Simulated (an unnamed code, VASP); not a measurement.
Given: the input of a run of VASP 6.6.1 on MoSe.

File POSCAR:

```
MoSe
1.0
    0.0000000000      2.8928795100      2.8928795100
    2.8928795100      0.0000000000      2.8928795100
    2.8928795100      2.8928795100      0.0000000000
Mo Se
1 1
Direct
    0.0000000000      0.0000000000      0.0000000000
    0.5000000000      0.5000000000      0.5000000000
```

INCAR.step1

```
SYSTEM = MoSe
PREC     = Accurate       ! precision mode
ENCUT    = 520            ! plane-wave cutoff, eV
EDIFF    = 1E-5           ! SCF threshold, eV
ISMEAR   = -1             ! smearing method
SIGMA    = 0.05           ! smearing width, eV
LREAL    = .FALSE.        ! projectors in reciprocal space
LASPH    = .TRUE.         ! aspherical terms in the spheres
NELM     = 100            ! most SCF steps
ALGO     = Normal         ! electronic algorithm
ISIF     = 2              ! what is computed and relaxed
LWAVE    = .TRUE.         ! write WAVECAR
LCHARG   = .FALSE.        ! write CHGCAR
GGA      = PE             ! functional
NBANDS   = 17             ! bands
```

Contents of INCAR.step2:

```
SYSTEM = MoSe
PREC     = Accurate       ! precision mode
ENCUT    = 520            ! plane-wave cutoff, eV
EDIFF    = 1E-6           ! SCF threshold, eV
ISMEAR   = -1             ! smearing method
SIGMA    = 0.05           ! smearing width, eV
LREAL    = .FALSE.        ! projectors in reciprocal space
LASPH    = .TRUE.         ! aspherical terms in the spheres
NELM     = 100            ! most SCF steps
ALGO     = Normal         ! electronic algorithm
ISIF     = 2              ! what is computed and relaxed
LWAVE    = .FALSE.        ! write WAVECAR
LCHARG   = .FALSE.        ! write CHGCAR
GGA      = PE             ! functional
LHFCALC  = .TRUE.         ! exact exchange
AEXX     = 0.25           ! exact-exchange fraction
HFSCREEN = 0.4            ! screening, 1/A
PRECFOCK = Normal       
ISTART   = 1            
NBANDS   = 17             ! bands
```

The input KPOINTS:

```
regular mesh
0
G
  4 4 4
  0 0 0
```

Potentials or basis: VASP PAW PBE potentials, release 64 (Mo_sv, Se).

The run is started by

```console
$ cat potpaw_PBE.64/Mo_sv/POTCAR potpaw_PBE.64/Se/POTCAR > POTCAR
$ cp INCAR.step1 INCAR
$ mpirun -np 1 vasp_std > vasp.out
$ cp INCAR.step2 INCAR
$ mpirun -np 1 vasp_std > vasp.out
```

Task: Translate it to the unnamed code. Potentials there: unnamed-code PAW.

Result: As run (the cutoff follows the program's own potentials):

File input:

```
crystal:
  lattice:
    - [0.0, 2.89287951, 2.89287951]
    - [2.89287951, 0.0, 2.89287951]
    - [2.89287951, 2.89287951, 0.0]
  atoms:
    - { symbol: Mo, position: [0.0, 0.0, 0.0] }
    - { symbol: Se, position: [0.5, 0.5, 0.5] }
hamiltonian:
  xc: { exchange: pbe, correlation: pbe, exx: { coeff: 0.25, omega: 0.4 } }
  pseudopotentials: { kind: paw }
kpoints:
  mp_grid: { grid: [4, 4, 4] }
scf:
  occupations: { method: fermi_dirac, width: 0.05 }
output:
  forces: true
  stress: true
  eigenvalues: true
```

Both were run:

|  | VASP | unnamed code | unnamed code less VASP |
| --- | --- | --- | --- |
| gap on the k mesh at the Fermi level (eV) | none | none | - |
| pressure (GPa) | -23.0 | -23.1 | -0.01 |

VASP's potentials were made for PBE, not for PBE-based screened hybrid. A gap of «none» marks a metal or a gap that the smearing closes. VASP's potentials hold 20 valence electrons a cell and the unnamed code's 30, so a difference there can come from the potentials and not from the codes.

The k mesh is coarse, so the values compare programs but aren't converged.

Time and hardware:

- unnamed code: 11 s of wall time on 1 NVIDIA H100 GPU, with 2 threads of an AMD EPYC 7R13 (Zen 3).

Each time is that of a single run on a host shared with other jobs, which can slow it. A run may also have computed things that aren't shown. The unnamed code was a development build. These times show the scale of the cost.
